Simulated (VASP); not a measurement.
Au: single point with LDA

Crystal: Au.

```xyz
4
Lattice="3.9733 0.0000 -0.0080 0.0000 8.4492 0.0000 -1.9907 0.0000 1.9896" Properties=species:S:1:pos:R:3 pbc="T T T"
Au    0.0000    4.2246    0.0000
Au    1.9866    6.3369   -0.0040
Au    0.0000    0.0000    0.0000
Au    1.9866    2.1123   -0.0040
```

```yaml
Program: VASP 6.6.1
Task: single point
Functional: LDA
Potentials_or_basis: VASP PAW LDA potentials, release 64 (Au)
Cutoff: 520 eV
k_mesh: 9 × 4 × 17
Occupations: gaussian, width 0.1 eV
Spin: no spin polarisation
Dipole_correction: no
Further_INCAR_settings: ALGO = Fast; EDIFF = 1e-07; NBANDS = 30; ISYM = 0
```

```json
{
 "Pressure": "-0.4 GPa",
 "Band gap on the k mesh": "zero (bands 22 and 23 overlap by 4.96 eV)"
}
```

Stress tensor (GPa, compression positive):
```
 0.36  0.00 -0.04
 0.00 -2.01  0.00
-0.04  0.00  0.54
```

Levels at points of the mesh, in eV from the Fermi level:
```
           k point  band 20  band 21  band 22  band 23  band 24  band 25
(0.00, 0.00, 0.00)    -2.50    -2.01    -1.72    -1.71     0.19     4.94
(0.00, 0.50, 0.00)    -2.30    -2.29    -2.29    -2.16    -2.16     8.93
```

Wall time 20 min on 1 thread of Intel Xeon 8259CL, with other jobs on the host, peak memory 0.52 GiB.

Caveat: spin-orbit coupling is left out, which moves the levels of the heavy elements.
